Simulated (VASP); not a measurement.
# NbTe2 in VASP: single point with PBE

Aim: the single point of NbTe2 with PBE.

Everything below comes from runs of VASP 6.6.1. Logs are shortened: lines on timing, memory, paths and dates and some standing lists are left out, and cuts for length are marked.

### 1 The cell of the first run

The cell holds a sheet with vacuum, 3 atoms: a = 3.691 Å, b = 3.691 Å, c = 30.961 Å, α = 90.00°, β = 90.00°, γ = 120.00°.

### 2 Single point, PBE, collinear spin

The input, INCAR:

```
SYSTEM = NbTe2
ALGO = Normal
DIPOL = 0.5 0.5 0.291
EDIFF = 1E-6
ENCUT = 400
GGA = PE
GGA_COMPAT = .FALSE.
IDIPOL = 3
ISIF = 2
ISMEAR = 0
ISPIN = 2
LASPH = .TRUE.
LCHARG = .FALSE.
LDIPOL = .TRUE.
LMAXMIX = 4
LORBIT = 11
LREAL = .FALSE.
LWAVE = .FALSE.
MAGMOM = 0.48 0 0
NBANDS = 24
NELM = 200
NELMDL = -8
PREC = Accurate
SIGMA = 0.2
```

The input, KPOINTS:

```
k-points
0
G
  12 12 1
  0 0 0
```

The input, POSCAR:

```
NbTe2
1.0
    3.6910033675     -0.0000002887      0.0000000000
   -1.8455014338      3.1965028261      0.0000000000
    0.0000000000      0.0000000000     30.9606580000
Nb Te
1 2
Direct
    0.0000000000      0.0000000000      0.2909440000
    0.6666666667      0.3333333333      0.2312100000
    0.6666666667      0.3333333333      0.3506780000
```

Potentials or basis: VASP PAW PBE potentials, release 64 (Nb_sv, Te).

The run is started by

```bash
$ cat potpaw_PBE.64/Nb_sv/POTCAR potpaw_PBE.64/Te/POTCAR > POTCAR
$ mpirun -np 1 vasp_std > vasp.out
```

OUTCAR:

```text
SYSTEM = NbTe2
   EDIFF = 1E-6
   ENCUT = 400
   GGA = PE
   ISIF = 2
   ISMEAR = 0
   ISPIN = 2
   LASPH = .TRUE.
   LORBIT = 11
   LREAL = .FALSE.
   NELM = 200
   NELMDL = -8
   PREC = Accurate

 ion  position               nearest neighbor table
   1  0.000  0.000  0.291-   3 2.82   2 2.82   3 2.82   2 2.82   3 2.82   2 2.82
   2  0.667  0.333  0.231-   1 2.82   1 2.82   1 2.82
   3  0.667  0.333  0.351-   1 2.82   1 2.82   1 2.82

  LATTYP: Found a hexagonal cell.
 ALAT       =     3.6910033675
 C/A-ratio  =     8.3881413582

  Lattice vectors:

 A1 = (   3.6910033675,  -0.0000002887,   0.0000000000)
 A2 = (  -1.8455014338,   3.1965028261,   0.0000000000)
 A3 = (   0.0000000000,   0.0000000000,  30.9606580000)

Analysis of symmetry for initial positions (statically):
=====================================================================
 Subroutine PRICEL returns:
 Original cell was already a primitive cell.

 Routine SETGRP: Setting up the symmetry group for a
 hexagonal supercell.

 Subroutine GETGRP returns: Found 12 space group operations
 (whereof  6 operations were pure point group operations)
 out of a pool of 24 trial point group operations.

The static configuration has the point symmetry C_3v.
 The point group associated with its full space group is D_3h.

Analysis of symmetry for dynamics (positions and initial velocities):
=====================================================================
 Subroutine PRICEL returns:
 Original cell was already a primitive cell.

 Routine SETGRP: Setting up the symmetry group for a
 hexagonal supercell.

 Subroutine GETGRP returns: Found 12 space group operations
 (whereof  6 operations were pure point group operations)
 out of a pool of 24 trial point group operations.

The dynamic configuration has the point symmetry C_3v.
 The point group associated with its full space group is D_3h.

Analysis of structural, dynamic, and magnetic symmetry:
=====================================================================
 Subroutine PRICEL returns:
 Original cell was already a primitive cell.

 Routine SETGRP: Setting up the symmetry group for a
 hexagonal supercell.

 Subroutine GETGRP returns: Found 12 space group operations
 (whereof  6 operations were pure point group operations)
 out of a pool of 24 trial point group operations.

The overall configuration has the point symmetry C_3v.
 The point group associated with its full space group is D_3h.

 Subroutine INISYM returns: Found 12 space group operations
 (whereof  6 operations are pure point group operations),
 and found     1 'primitive' translations

[... 123 lines left out ...]
  energy-cutoff  :      400.00
  volume of cell :      365.28
 maximum number of plane-waves:      6726
   NGX = 13   NGY = 13   NGZ =101

 dipolmoment           0.000000      0.000000     -0.000009 electrons x Angstroem

 number of electron      25.0000002 magnetization       0.0011656

 dipolmoment           0.000000      0.000000      0.000001 electrons x Angstroem

 Free energy of the ion-electron system (eV)
  ---------------------------------------------------
  ext. energy  EPLUGINS =         0.00000000
  ---------------------------------------------------
  free energy    TOTEN  =       -17.81108191 eV

  energy without entropy =      -17.74534284  energy(sigma->0) =      -17.77821238

 E-fermi :  -2.2801     XC(G=0):  -2.6260

 val. band max:       -2.2985821884   @ k =   0.2500   0.1667   0.0000
 cond. band min:      -2.2764455704   @ k =   0.4167   0.0833   0.0000
 fundamental gap:      0.0221366180
 Fermi energy:        -2.2800651358

 spin component 1

 k-point     1 :       0.0000    0.0000    0.0000
  band No.  band energies     occupation
      1     -57.2759      1.00000
      2     -33.3174      1.00000
      3     -33.3081      1.00000
      4     -33.3081      1.00000
      5     -14.2383      1.00000
      6     -13.3681      1.00000
[... 502 lines left out ...]
     23       6.7742      0.00000
     24       6.9728      0.00000
 Fermi energy:        -2.2800651358

 spin component 2

 k-point     1 :       0.0000    0.0000    0.0000
  band No.  band energies     occupation
      1     -57.2753      1.00000
      2     -33.3168      1.00000
      3     -33.3075      1.00000
      4     -33.3075      1.00000
      5     -14.2382      1.00000
      6     -13.3681      1.00000
[... 502 lines left out ...]
     23       6.7696      0.00000
     24       6.9640      0.00000

------------------------ aborting loop because EDIFF is reached ----------------------------------------

 vacuum level on the upper side and lower side of the slab       (xc-potential included)         0.008         0.007

  FORCE on cell =-STRESS in cart. coord.  units (eV):
  Direction    XX          YY          ZZ          XY          YZ          ZX
  --------------------------------------------------------------------------------------
  -------------------------------------------------------------------------------------
  Total       -0.2049106     -0.2049106     -0.2608346      0.0000000     -0.0000000     -0.0000000
  in kB       -0.8987633     -0.8987633     -1.1440530      0.0000000     -0.0000000     -0.0000000
  external PRESSURE =      -0.9805265 kB  Pullay stress =       0.0000000 kB

 VOLUME and BASIS-vectors are now :
 -----------------------------------------------------------------------------
  energy-cutoff  :      400.00
  volume of cell :      365.28
      direct lattice vectors                 reciprocal lattice vectors
     3.691003368 -0.000000289  0.000000000     0.270929053  0.156420933  0.000000000
    -1.845501434  3.196502826  0.000000000     0.000000024  0.312841909  0.000000000
     0.000000000  0.000000000 30.960658000     0.000000000  0.000000000  0.032299055

 POSITION                                       TOTAL-FORCE (eV/Angst)
 -----------------------------------------------------------------------------------
      0.00000      0.00000      9.00782         0.000000     -0.000000     -0.000000
      1.84550      1.06550      7.15841         0.000000      0.000000      0.048757
      1.84550      1.06550     10.85722        -0.000000      0.000000     -0.048757
 -----------------------------------------------------------------------------------
    total drift:                               -0.000001      0.000000     -0.000038

  FREE ENERGIE OF THE ION-ELECTRON SYSTEM (eV)
  ---------------------------------------------------
  free  energy   TOTEN  =       -17.8110819118 eV

  energy  without entropy=      -17.7453428439  energy(sigma->0) =      -17.77821238

 vacuum level on the upper side and lower side of the slab         2.711         2.712

 total charge

# of ion       s       p       d       tot
------------------------------------------
    1        2.142   5.996   2.423  10.562
    2        1.381   1.993   0.045   3.419
    3        1.381   1.993   0.045   3.419
--------------------------------------------------
tot          4.903   9.983   2.514  17.401

 magnetization (x)

# of ion       s       p       d       tot
------------------------------------------
    1        0.000   0.000   0.001   0.001
    2        0.000  -0.000   0.000   0.000
    3        0.000  -0.000   0.000   0.000
--------------------------------------------------
tot          0.000   0.000   0.001   0.001
```

Wall time 12 min (1 thread of Oxide Virtual Turin-like, shared host); peak memory 0.47 GiB.

Results:

* Free energy: -17.8111 eV
* Largest force: 0.049 eV/Å
* Net moment: 0.00 μB per cell
* Valence electrons inside the program's atomic spheres: Nb 10.56; Te 3.42

Forces in eV/Å, atoms in the order of the input:
```
Nb   0.000  0.000  0.000
Te   0.000  0.000  0.049
Te   0.000  0.000 -0.049
```

Caveat: spin-orbit coupling is left out, which moves the levels of the heavy elements.
